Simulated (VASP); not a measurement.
# Zn in VASP: a series of runs, part 2 of 2

VASP 6.6.1. Earlier steps stand in the parts before.

## 4. Single point, r2SCAN+D4

This run uses another cell than the first one, of 90.44 Å³/atom, 0.672 times its volume.

Contents of POSCAR:

```
Zn
1.0
    2.5548326712      0.0000000000      0.0000000000
   -1.2774163356      2.2125499957      0.0000000000
    0.0000000000      0.0000000000     16.0000000000
Zn
1
Direct
    0.0000000000      0.0000000000      0.5000000000
```

Contents of INCAR.step1:

```
SYSTEM = Zn
  ALGO = Normal
  DIPOL = 0.5 0.5 0.500
  EDIFF = 1E-5
  ENCUT = 440
  GGA = PE
  GGA_COMPAT = .False.
  IDIPOL = 3
  ISMEAR = -1
  LASPH = .True.
  LCHARG = .False.
  LDIPOL = .True.
  LREAL = .False.
  LWAVE = .True.
  NBANDS = 12
  NELM = 120
  NELMDL = -8
  PREC = Accurate
  SIGMA = 0.03
```

Contents of INCAR.step2:

```
SYSTEM = Zn
  ALGO = Normal
  DIPOL = 0.5 0.5 0.500
  EDIFF = 1E-6
  ENCUT = 440
  GGA_COMPAT = .False.
  IDIPOL = 3
  ISIF = 2
  ISMEAR = -1
  ISTART = 1
  IVDW = 13
  LASPH = .True.
  LCHARG = .True.
  LDIPOL = .True.
  LELF = .True.
  LMIXTAU = .True.
  LREAL = .False.
  LVACPOTAV = .True.
  LVHAR = .True.
  LWAVE = .False.
  METAGGA = R2SCAN
  NBANDS = 12
  NELM = 120
  PREC = Accurate
  SIGMA = 0.03
  VDW_A1 = 0.51559235
  VDW_A2 = 5.77342911
  VDW_S6 = 1.0
  VDW_S8 = 0.6018749
```

Contents of KPOINTS:

```
k-points
0
Gamma
  15 15 1
  0 0 0
```

Potentials or basis: VASP PAW PBE potentials, release 64 (Zn).

Started as:

```
$ cat potpaw_PBE.64/Zn/POTCAR > POTCAR
$ cp INCAR.step1 INCAR
$ mpirun -np 1 vasp_std > vasp.out
$ cp INCAR.step2 INCAR
$ mpirun -np 1 vasp_std > vasp.out
```

OUTCAR:

```text
SYSTEM = Zn
   EDIFF = 1E-6
   ENCUT = 440
   ISIF = 2
   ISMEAR = -1
   ISTART = 1
   IVDW = 13
   LASPH = .True.
   LREAL = .False.
   METAGGA = R2SCAN
   NELM = 120
   PREC = Accurate

 ion  position               nearest neighbor table
   1  0.000  0.000  0.500-

  LATTYP: Found a hexagonal cell.
 ALAT       =     2.5548326712
 C/A-ratio  =     6.2626410647

  Lattice vectors:

 A1 = (   2.5548326712,   0.0000000000,   0.0000000000)
 A2 = (  -1.2774163356,   2.2125499957,   0.0000000000)
 A3 = (   0.0000000000,   0.0000000000,  16.0000000000)

[... 544 lines left out ...]

  DFT-D4 for vdW energy calculation

  Edisp (eV):   -0.03659

  FORCE on cell =-STRESS in cart. coord.  units (eV):
  Direction    XX          YY          ZZ          XY          YZ          ZX
  --------------------------------------------------------------------------------------
  -------------------------------------------------------------------------------------
  Total      -0.48946    -0.48946    -0.07200     0.00000     0.00000    -0.00000
  in kB      -8.67074    -8.67074    -1.27539     0.00000     0.00000    -0.00000
  external pressure =       -6.21 kB  Pullay stress =        0.00 kB

 VOLUME and BASIS-vectors are now :
 -----------------------------------------------------------------------------
  energy-cutoff  :      440.00
  volume of cell :       90.44
      direct lattice vectors                 reciprocal lattice vectors
     2.554832671  0.000000000  0.000000000     0.391415067  0.225983594  0.000000000
    -1.277416336  2.212549996  0.000000000     0.000000000  0.451967188  0.000000000
     0.000000000  0.000000000 16.000000000     0.000000000  0.000000000  0.062500000

 POSITION                                       TOTAL-FORCE (eV/Angst)
 -----------------------------------------------------------------------------------
      0.00000      0.00000      8.00000        -0.000000      0.000000      0.000000
 -----------------------------------------------------------------------------------
    total drift:                               -0.000000      0.000000      0.000000

  FREE ENERGIE OF THE ION-ELECTRON SYSTEM (eV)
  ---------------------------------------------------
  free  energy   TOTEN  =        -8.5869661650 eV

  energy  without entropy=       -8.5860482415  energy(sigma->0) =       -8.58650720

 vacuum level on the upper side and lower side of the slab         1.166         1.166
```

OUTCAR.step1:

```text
SYSTEM = Zn
   EDIFF = 1E-5
   ENCUT = 440
   GGA = PE
   ISMEAR = -1
   LASPH = .True.
   LREAL = .False.
   NELM = 120
   NELMDL = -8
   PREC = Accurate
[... 582 lines left out ...]
      0.00000      0.00000      8.00000         0.000000      0.000000      0.000000
 -----------------------------------------------------------------------------------
    total drift:                                0.000000      0.000000      0.000000

  FREE ENERGIE OF THE ION-ELECTRON SYSTEM (eV)
  ---------------------------------------------------
  free  energy   TOTEN  =        -0.8200341918 eV

  energy  without entropy=       -0.8191162069  energy(sigma->0) =       -0.81957520

 vacuum level on the upper side and lower side of the slab         0.776         0.776
```

OSZICAR.step1:

```text
N       E                     dE             d eps       ncg     rms          rms(c)
DAV:   1     0.447939358500E+02    0.44794E+02   -0.48934E+03   648   0.751E+02
DAV:   2     0.795603492461E+00   -0.43998E+02   -0.42861E+02   752   0.178E+02
DAV:   3    -0.903924526416E+00   -0.16995E+01   -0.16981E+01   760   0.401E+01
DAV:   4    -0.917263057127E+00   -0.13339E-01   -0.13338E-01   700   0.373E+00
DAV:   5    -0.917400017053E+00   -0.13696E-03   -0.13696E-03   736   0.320E-01
DAV:   6    -0.917402339563E+00   -0.23225E-05   -0.23224E-05   660   0.407E-02
DAV:   7    -0.917402400000E+00   -0.60438E-07   -0.60330E-07   420   0.634E-03
DAV:   8    -0.917402410726E+00   -0.10726E-07   -0.10573E-07   412   0.272E-03    0.254E+00
DAV:   9    -0.833591229331E+00    0.83811E-01   -0.48851E-01   716   0.121E+01    0.168E+00
DAV:  10    -0.824495193649E+00    0.90960E-02   -0.14932E-02   720   0.163E+00    0.869E-01
DAV:  11    -0.820060376772E+00    0.44348E-02   -0.64292E-03   696   0.852E-01    0.623E-02
DAV:  12    -0.820021625606E+00    0.38751E-04   -0.95985E-04   696   0.265E-01    0.298E-02
DAV:  13    -0.819957889223E+00    0.63736E-04   -0.86599E-05   708   0.119E-01    0.960E-03
DAV:  14    -0.819970259022E+00   -0.12370E-04   -0.73613E-06   656   0.388E-02    0.542E-03
DAV:  15    -0.819991505443E+00   -0.21246E-04   -0.20264E-05   672   0.224E-02    0.316E-03
DAV:  16    -0.820027402630E+00   -0.35897E-04   -0.51828E-06   652   0.942E-03    0.175E-03
DAV:  17    -0.820034191770E+00   -0.67891E-05   -0.86983E-07   688   0.135E-02
   1 F= -.82003419E+00 E0= -.81957520E+00  d E =-.917985E-03
```

It took 67 s on 1 thread of Intel Xeon 6975P-C (Granite Rapids), shared host; peak memory 0.19 GiB.

Results:

```yaml
Free_energy: -8.5870 eV
Band_gap_on_the_k_mesh: zero (band 6 reaches 0.10 eV, above the bottom of band 7 at -3.97 eV)
Dispersion_energy_per_atom: -0.037 eV
```

Caveat: the PAW data sets were made with another functional, which shifts forces and pressure a little.
